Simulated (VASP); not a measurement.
SiO2, 6 atoms in the cell. The typed cell holds 6 atoms: a = 5.074 Å, b = 4.994 Å, c = 5.042 Å, α = 122.96°, β = 123.41°, γ = 83.94°.  This cell differs from its parent crystal: atoms moved at random and the cell strained at random.

```yaml
Program: VASP 6.6.1
Task: single point
Functional: PBEsol
Potentials_or_basis: VASP PAW PBE potentials, release 64 (Si, O)
Cutoff: 520 eV
k_mesh: 6 × 6 × 8
Occupations: gaussian, width 0.02 eV
Spin: no spin polarisation
Dipole_correction: no
Further_INCAR_settings: ALGO = Normal; EDIFF = 1e-07; NBANDS = 25
```

Potentials or basis: VASP PAW PBE potentials, release 64 (Si, O).

Launch:

```bash
$ cat potpaw_PBE.64/Si/POTCAR potpaw_PBE.64/O/POTCAR > POTCAR
$ mpirun -np 1 vasp_std > vasp.out
```

Hardware: 1 thread of Intel(R) Xeon(R) Platinum 8488C (Sapphire Rapids), on a shared host.

**Question.** Estimate the wall time of this run.

**Answer.** Run time: 5.8 min on 1 thread of Intel(R) Xeon(R) Platinum 8488C (Sapphire Rapids), with other jobs on the host, peak memory 0.39 GiB. Counts: scf iterations 17, k points 148.
